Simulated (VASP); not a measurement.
Write the native input for VASP 6.6.1 that does the following.

- Task: single point
- Functional: PBE
- Potentials or basis: VASP PAW PBE potentials, release 64 (Tm, Zn, S)
- Cutoff: 690 eV
- k mesh: 6 × 6 × 4
- Occupations: gaussian, width 0.1 eV
- Spin: no spin polarisation
- Dipole correction: no
- Second try: not_converged
- Further INCAR settings: ALGO = All; EDIFF = 1e-06; NBANDS = 34

The structure of TmZnS3 lies in POSCAR:

```
TmZnS3
1.0
    5.3728669217      0.0000000000      0.0000000000
   -2.6864334608      4.6530392453      0.0000000000
    0.0000000000      0.0000000000      6.0750064980
Tm Zn S
1 1 3
Direct
    0.0000000000      0.0000000000      0.5000000000
    0.0000000000      0.0000000000      0.0000000000
    0.5000000000      0.0000000000      0.5000000000
    0.0000000000      0.5000000000      0.5000000000
    0.5000000000      0.5000000000      0.5000000000
```

The cell was generated, and may not be a known phase.

The input as run:

INCAR

```
  ALGO = All
  EDIFF = 1E-6
  ENCUT = 690
  GGA = PE
  GGA_COMPAT = False
  ISEARCH = 1
  ISIF = 2
  ISMEAR = 0
  KPAR = 4
  LASPH = True
  LCHARG = False
  LMAXMIX = 6
  LREAL = False
  LWAVE = False
  NBANDS = 34
  NELM = 300
  PREC = Accurate
  SIGMA = 0.1
```

KPOINTS

```
k-points
0
Gamma
  6 6 4
```

Potentials or basis: VASP PAW PBE potentials, release 64 (Tm, Zn, S).

Launch:

```sh
$ cat potpaw_PBE.64/Tm/POTCAR potpaw_PBE.64/Zn/POTCAR potpaw_PBE.64/S/POTCAR > POTCAR
$ mpirun -np 4 vasp_std > vasp.out
```

It gave:

| Item | Value |
| --- | --- |
| Pressure | 0.3 GPa |
| Band gap on the k mesh | zero (an odd number of electrons rules out a gap without spin polarisation) |

Caveat: spin-orbit coupling is left out, which moves the levels of the heavy elements; an odd number of electrons without spin polarisation forces a metal; a magnetic or distorted state may lie lower; the run has no spin polarisation; semilocal functionals describe open f shells poorly, which spoils levels, moments and volumes.

It took 6.3 min on 4 MPI ranks on AMD EPYC 7R43 64-Core Processor (Zen 3), with other jobs on the host, peak memory 0.58 GiB a rank.
